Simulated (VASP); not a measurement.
# Re (P6_3/mmc) in VASP: single point with PBE

Aim: the single point of Re with PBE.

Program: VASP 6.6.1. These are calculated values, not measurements. Logs are shortened: lines on timing, memory, paths and dates and some standing lists are left out, and cuts for length are marked.

### 1 The cell of the first run

The structure is hexagonal, space group P6_3/mmc (No. 194). The conventional cell has a = 2.775 Å, b = 2.775 Å, c = 4.485 Å, α = 90.00°, β = 90.00°, γ = 120.00°. Within 3.6 Å of Re (site symmetry -6m2) lie 12 Re at 2.76 to 2.78 Å.

### 2 Single point, PBE

INCAR reads:

```
  PREC = Accurate
  ENCUT = 600
  EDIFF = 1E-6
  ISMEAR = 0
  SIGMA = 0.1
  LREAL = F
  LASPH = T
  NELM = 120
  ALGO = Normal
  ISIF = 2
  LWAVE = F
  LCHARG = F
  GGA = PE
  NBANDS = 14
  GGA_COMPAT = F
```

KPOINTS reads:

```
regular mesh
0
Gamma
  18 18 10
```

POSCAR reads:

```
Re
1.0
    2.7750512334      0.0000000000      0.0000000000
   -1.3875256167      2.4032648650      0.0000000000
    0.0000000000      0.0000000000      4.4847166337
Re
2
Direct
    0.3333333333      0.6666666667      0.2500000000
    0.6666666667      0.3333333333      0.7500000000
```

Potentials or basis: VASP PAW PBE potentials, release 64 (Re).

Run with:

```
cat potpaw_PBE.64/Re/POTCAR > POTCAR
mpirun -np 1 vasp_std > vasp.out
```

OUTCAR:

```text
PREC = Accurate
   ENCUT = 600
   EDIFF = 1E-6
   ISMEAR = 0
   LREAL = F
   LASPH = T
   NELM = 120
   ISIF = 2
   GGA = PE

 ion  position               nearest neighbor table
   1  0.333  0.667  0.250-   2 2.76   2 2.76   2 2.76   2 2.76   2 2.76   2 2.76
   2  0.667  0.333  0.750-   1 2.76   1 2.76   1 2.76   1 2.76   1 2.76   1 2.76

  LATTYP: Found a hexagonal cell.
 ALAT       =     2.7750512334
 C/A-ratio  =     1.6160842653

  Lattice vectors:

 A1 = (   2.7750512334,   0.0000000000,   0.0000000000)
 A2 = (  -1.3875256167,   2.4032648650,   0.0000000000)
 A3 = (   0.0000000000,   0.0000000000,   4.4847166337)

Analysis of symmetry for initial positions (statically):
=====================================================================
 Subroutine PRICEL returns:
 Original cell was already a primitive cell.

 Routine SETGRP: Setting up the symmetry group for a
 hexagonal supercell.

 Subroutine GETGRP returns: Found 24 space group operations
 (whereof 12 operations were pure point group operations)
 out of a pool of 24 trial point group operations.

The static configuration has the point symmetry D_3d.
 The point group associated with its full space group is D_6h.

Analysis of symmetry for dynamics (positions and initial velocities):
=====================================================================
 Subroutine PRICEL returns:
 Original cell was already a primitive cell.

 Routine SETGRP: Setting up the symmetry group for a
 hexagonal supercell.

 Subroutine GETGRP returns: Found 24 space group operations
 (whereof 12 operations were pure point group operations)
 out of a pool of 24 trial point group operations.

The dynamic configuration has the point symmetry D_3d.
 The point group associated with its full space group is D_6h.

 Subroutine INISYM returns: Found 24 space group operations
 (whereof 12 operations are pure point group operations),
 and found     1 'primitive' translations

----------------------------------------------------------------------------------------

                                     Primitive cell

  volume of cell :      29.9094

  direct lattice vectors                    reciprocal lattice vectors
     2.775051233  0.000000000  0.000000000     0.360353707  0.208050310  0.000000000
    -1.387525617  2.403264865  0.000000000     0.000000000  0.416100620  0.000000000
     0.000000000  0.000000000  4.484716634     0.000000000  0.000000000  0.222979528

  length of vectors
     2.775051233  2.775051233  4.484716634     0.416100620  0.416100620  0.222979528

  position of ions in fractional coordinates (direct lattice)
     0.333333333  0.666666667  0.250000000
     0.666666667  0.333333333  0.750000000

  ion indices of the primitive-cell ions
   primitive index   ion index
                 1           1
                 2           2

----------------------------------------------------------------------------------------

 KPOINTS: regular mesh

Automatic generation of k-mesh.
 Grid dimensions read from file:
 generate k-points for:   18   18   10

 Generating k-lattice:

  Cartesian coordinates                     Fractional coordinates (reciprocal lattice)
     0.020019650  0.011558351  0.000000000     0.055555556  0.000000000  0.000000000
     0.000000000  0.023116701  0.000000000     0.000000000  0.055555556  0.000000000
     0.000000000  0.000000000  0.022297953     0.000000000  0.000000000  0.100000000

  Length of vectors
     0.023116701  0.023116701  0.022297953

  Shift w.r.t. Gamma in fractional coordinates (k-lattice)
     0.000000000  0.000000000  0.000000000

 Subroutine IBZKPT returns following result:
 ===========================================

 Found    222 irreducible k-points:

 Following reciprocal coordinates:
            Coordinates               Weight
  0.000000  0.000000  0.000000      1.000000
  0.055556 -0.000000  0.000000      6.000000
  0.111111 -0.000000  0.000000      6.000000
  0.166667  0.000000  0.000000      6.000000
  0.222222 -0.000000  0.000000      6.000000
  0.277778 -0.000000  0.000000      6.000000
[... 16 lines left out ...]
  0.333333  0.111111  0.000000     12.000000
  0.388889  0.111111  0.000000     12.000000
 [... further k-points ...]
   k-points           NKPTS =    222   k-points in BZ     NKDIM =    222   number of bands    NBANDS=     14
   number of dos      NEDOS =    301   number of ions     NIONS =      2
   total plane-waves  NPLWV =  20736
   dimension x,y,z NGX =    24 NGY =   24 NGZ =   36
   dimension x,y,z NGXF=    48 NGYF=   48 NGZF=   72
   ions per type =               2
   NGX,Y,Z   is equivalent  to a cutoff of  14.38, 14.38, 13.34 a.u.
   NGXF,Y,Z  is equivalent  to a cutoff of  28.76, 28.76, 26.69 a.u.
 SYSTEM =  unknown system
   PREC   = accura    normal or accurate (medium, high low for compatibility)
   ISTART =      0    job   : 0-new  1-cont  2-samecut
   ICHARG =      2    charge: 1-file 2-atom 10-const
   ISPIN  =      1    spin polarized calculation?
   LNONCOLLINEAR =      F non collinear calculations
   LSORBIT =      F    spin-orbit coupling
   LASPH  =      T    aspherical Exc in radial PAW
   ENCUT  =  600.0 eV  44.10 Ry    6.64 a.u.   5.54  5.54  8.96*2*pi/ulx,y,z
   NELM   =    120;   NELMIN=  2; NELMDL= -5     # of ELM steps
   EDIFF  = 0.1E-05   stopping-criterion for ELM
   LREAL  =      F    real-space projection
   EDIFFG = 0.1E-04   stopping-criterion for IOM
   NSW    =      0    number of steps for IOM
   IBRION =     -1    ionic relax: 0-MD 1-quasi-New 2-CG
   NFREE  =      0    steps in history (QN), initial steepest desc. (CG)
   ISIF   =      2    stress and relaxation
   ISYM   =      2    0-nonsym 1-usesym 2-fastsym
   POTIM  = 0.5000    time-step for ionic-motion
   TEBEG  =    0.0;   TEEND  =   0.0 temperature during run
   PSTRESS=    0.0 pullay stress
   NELECT =      14.0000    total number of electrons
   NUPDOWN=      -1.0000    fix difference up-down
   EMIN   =  10.00;   EMAX   =-10.00  energy-range for DOS
   EFERMI =   0.00;   METHOD = LEGACY
   ISMEAR =     0;   SIGMA  =   0.10  broadening in eV -4-tet -1-fermi 0-gaus
   EFERMI_NEDOS =   21; number of points for ismear=-14 and -15
   IALGO  =     38    algorithm
   IMIX   =      4    mixing-type and parameters
     AMIX     =   0.40;   BMIX     =  1.00
     AMIX_MAG =   1.60;   BMIX_MAG =  1.00
  volume/ion in A,a.u.               =      14.95       100.92
  Fermi-wavevector in a.u.,A,eV,Ry     =   1.271106  2.402041 21.983061  1.615709
  Thomas-Fermi vector in A             =   2.404057
   LORBIT       =      0    0 simple, 1 ext, 2 COOP (PROOUT), +10 PAW based schemes
   GGA     = PE    functional components
   LHFCALC =     F    Hartree Fock is set to
   AEXX    =    0.0000 exact exchange contribution
   IVDW    =     0    specifies the selected vdW correction
   LEPSILON=     F    determine dielectric tensor
   LRPA    =     F    only Hartree local field effects (RPA)
 non-spin polarized calculation
 Gauss-broadening in eV      SIGMA  =   0.10
  energy-cutoff  :      600.00
  volume of cell :       29.91
 maximum number of plane-waves:      1026
 NGX is ok and might be reduce to    24

 number of electron      14.0000000 magnetization

 Free energy of the ion-electron system (eV)
  ---------------------------------------------------
  ext. energy  EPLUGINS =         0.00000000
  ---------------------------------------------------
  free energy    TOTEN  =       -24.85670049 eV

  energy without entropy =      -24.84831420  energy(sigma->0) =      -24.85250735

 E-fermi :   7.6712     XC(G=0): -13.6410

 val. band max:        7.6658036701   @ k =   0.1667   0.0556   0.1000
 cond. band min:       7.6783228677   @ k =   0.3333   0.1667   0.4000
 fundamental gap:      0.0125191977
 Fermi energy:         7.6712014567

 k-point     1 :       0.0000    0.0000    0.0000
  band No.  band energies     occupation
      1      -2.0683      2.00000
      2       1.1805      2.00000
      3       6.1383      2.00000
      4       6.1505      2.00000
      5       6.1505      2.00000
      6       6.9630      2.00000
      7       6.9630      2.00000
      8       7.8786      0.00335
      9       7.8786      0.00335
     10       8.2625      0.00000
     11      10.9749      0.00000
     12      10.9749      0.00000
     13      17.4784      0.00000
     14      21.8156      0.00000

 k-point     2 :       0.0556   -0.0000    0.0000
  band No.  band energies     occupation
      1      -1.9437      2.00000
      2       1.2981      2.00000
      3       5.7883      2.00000
      4       6.2640      2.00000
      5       6.4588      2.00000
      6       6.8733      2.00000
      7       7.0702      2.00000
      8       7.6161      1.56458
      9       7.7820      0.11715
     10       7.9599      0.00004
     11      11.0399      0.00000
     12      11.5478      0.00000
     13      17.4713      0.00000
     14      22.0922      0.00000

 k-point     3 :       0.1111   -0.0000    0.0000
  band No.  band energies     occupation
      1      -1.5803      2.00000
      2       1.6291      2.00000
      3       5.3719      2.00000
      4       6.5770      2.00000
      5       6.6007      2.00000
      6       6.7108      2.00000
      7       6.8577      2.00000
      8       7.3873      1.99994
      9       7.5279      1.95727
     10       7.7329      0.38309
     11      11.2023      0.00000
     12      12.7149      0.00000
     13      17.4240      0.00000
     14      22.8527      0.00000
[... 324 lines left out ...]
 k-point    23 :       0.3333    0.1111    0.0000
  band No.  band energies     occupation
      1       1.9735      2.00000
      2       2.5115      2.00000
      3       2.9334      2.00000
      4       5.0153      2.00000
      5       5.6813      2.00000
      6       6.5546      2.00000
      7       6.7367      2.00000
      8       9.9031      0.00000
      9      10.9311      0.00000
     10      11.6496      0.00000
     11      12.2165      0.00000
     12      17.0504      0.00000
     13      17.6371      0.00000
     14      19.7022      0.00000

 k-point    24 :       0.3889    0.1111    0.0000
  band No.  band energies     occupation
      1       2.2010      2.00000
      2       2.3451      2.00000
      3       2.6726      2.00000
      4       5.4192      2.00000
      5       5.6552      2.00000
      6       6.3294      2.00000
      7       7.0655      2.00000
      8      10.8121      0.00000
      9      11.3991      0.00000
     10      11.6683      0.00000
     11      13.1903      0.00000
     12      15.9221      0.00000
     13      17.6885      0.00000
     14      18.7975      0.00000

 [... further k-points ...]

------------------------ aborting loop because EDIFF is reached ----------------------------------------

  FORCE on cell =-STRESS in cart. coord.  units (eV):
  Direction    XX          YY          ZZ          XY          YZ          ZX
  --------------------------------------------------------------------------------------
  -------------------------------------------------------------------------------------
  Total       -0.0881890     -0.0881890     -0.1212225     -0.0000000     -0.0000000     -0.0000000
  in kB       -4.7240794     -4.7240794     -6.4936117     -0.0000000     -0.0000000     -0.0000000
  external PRESSURE =      -5.3139235 kB  Pullay stress =       0.0000000 kB

 VOLUME and BASIS-vectors are now :
 -----------------------------------------------------------------------------
  energy-cutoff  :      600.00
  volume of cell :       29.91
      direct lattice vectors                 reciprocal lattice vectors
     2.775051233  0.000000000  0.000000000     0.360353707  0.208050310  0.000000000
    -1.387525617  2.403264865  0.000000000     0.000000000  0.416100620  0.000000000
     0.000000000  0.000000000  4.484716634     0.000000000  0.000000000  0.222979528

 POSITION                                       TOTAL-FORCE (eV/Angst)
 -----------------------------------------------------------------------------------
     -0.00000      1.60218      1.12118         0.000000      0.000000      0.000000
      1.38753      0.80109      3.36354        -0.000000      0.000000      0.000000
 -----------------------------------------------------------------------------------
    total drift:                               -0.000000      0.000000     -0.000000

  FREE ENERGIE OF THE ION-ELECTRON SYSTEM (eV)
  ---------------------------------------------------
  free  energy   TOTEN  =       -24.8567004871 eV

  energy  without entropy=      -24.8483142039  energy(sigma->0) =      -24.85250735
```

It took 79 s on 1 thread of Intel Xeon 8481C, shared host; peak memory 0.23 GiB.

What came out:

| Property | Result |
| --- | --- |
| Free energy | -24.8567 eV |
| Pressure | -0.5 GPa |
| Band gap on the k mesh | zero (bands 7 and 8 overlap by 3.08 eV) |

Levels at points of the mesh, in eV from the Fermi level:
```tsv
k point	band 4	band 5	band 6	band 7	band 8	band 9	band 10	band 11
(0.00, 0.00, 0.00)	-1.52	-1.52	-0.71	-0.71	0.21	0.21	0.59	3.30
(0.50, 0.00, 0.00)	-1.87	-1.71	-1.34	-0.58	3.89	4.27	4.41	5.93
(0.00, 0.00, 0.50)	-2.32	-1.65	-1.65	-1.65	-1.65	2.50	2.50	2.50
(0.50, 0.00, 0.50)	-3.98	0.41	0.41	0.91	0.91	4.19	4.19	4.68
```

Caveat: spin-orbit coupling is left out, which moves the levels of the heavy elements.
